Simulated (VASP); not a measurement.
Input of a VASP 6.6.1 run:

INCAR

```
ALGO = Normal
DIPOL = 0.5 0.5 0.511
EDIFF = 1E-6
EDIFFG = -0.03
ENCUT = 520
GGA = PE
IBRION = 2
IDIPOL = 3
ISIF = 2
ISMEAR = 0
IVDW = 12
LASPH = True
LCHARG = False
LDIPOL = True
LREAL = Auto
LWAVE = False
NELM = 60
NSW = 90
PREC = Accurate
SIGMA = 0.05
```

Contents of KPOINTS:

```
k-points
0
Gamma
  3 3 1
```

Contents of POSCAR:

```
Si4Cl
1.0
    7.6671877214      0.0000000000      0.0000000000
   -3.8335938607      6.6399793423      0.0000000000
    0.0000000000      0.0000000000     21.9871453499
Si Cl
16 4
Selective dynamics
Direct
    0.6666666667      0.3333333333      0.4581995452  F F F
    0.6666666667      0.8333333333      0.4581995452  F F F
    0.1666666667      0.3333333333      0.4581995452  F F F
    0.1666666667      0.8333333333      0.4581995452  F F F
    0.5000000000      0.5000000000      0.4937898439  F F F
    0.5000000000      0.0000000000      0.4937898439  F F F
    0.0000000000      0.5000000000      0.4937898439  F F F
    0.0000000000      0.0000000000      0.4937898439  F F F
    0.0000000000      0.5000000000      0.6005607399  T T T
    0.0000000000      0.0000000000      0.6005607399  T T T
    0.5000000000      0.5000000000      0.6005607399  T T T
    0.5000000000      0.0000000000      0.6005607399  T T T
    0.8333333333      0.6666666667      0.6361510386  T T T
    0.8333333333      0.1666666667      0.6361510386  T T T
    0.3333333333      0.6666666667      0.6361510386  T T T
    0.3333333333      0.1666666667      0.6361510386  T T T
    0.6666666667      0.3333333333      0.3638489614  T T T
    0.6666666667      0.8333333333      0.3638489614  T T T
    0.1666666667      0.3333333333      0.3638489614  T T T
    0.1666666667      0.8333333333      0.3638489614  T T T
```

Potentials or basis: VASP PAW PBE potentials, release 64 (Si, Cl).

Command:

```console
$ cat potpaw_PBE.64/Si/POTCAR potpaw_PBE.64/Cl/POTCAR > POTCAR
$ mpirun -np 1 vasp_std > vasp.out
```

Question: Predict the band gap on the k mesh.

Answer: Zero (bands 46 and 47 overlap by 0.54 eV).

Question: What does it give for the energy gained by relaxing?

Answer: 8.8 meV/atom.

Question: Estimate the dispersion energy per atom.

Answer: -0.237 eV.

The path:
```csv
step,energy change (eV),largest force on free atoms (eV/Å),pressure (GPa)
1,0.0000,0.5622,0.01
2,-0.0917,0.3808,0.08
3,-0.1165,0.2397,0.13
4,-0.1187,0.1884,0.15
5,-0.1340,0.1679,0.18
6,-0.1657,0.1052,0.30
7,-0.1561,0.1929,0.55
8,-0.1746,0.1151,0.39
9,-0.1750,0.1136,0.51
10,-0.1765,0.0065,0.45
```

The PBE+D3(BJ) relaxation behind this (20 atoms in its input) took 30 min on one MPI rank of Intel Xeon 6975P-C (Granite Rapids). The host was shared with other jobs, which can slow a run.
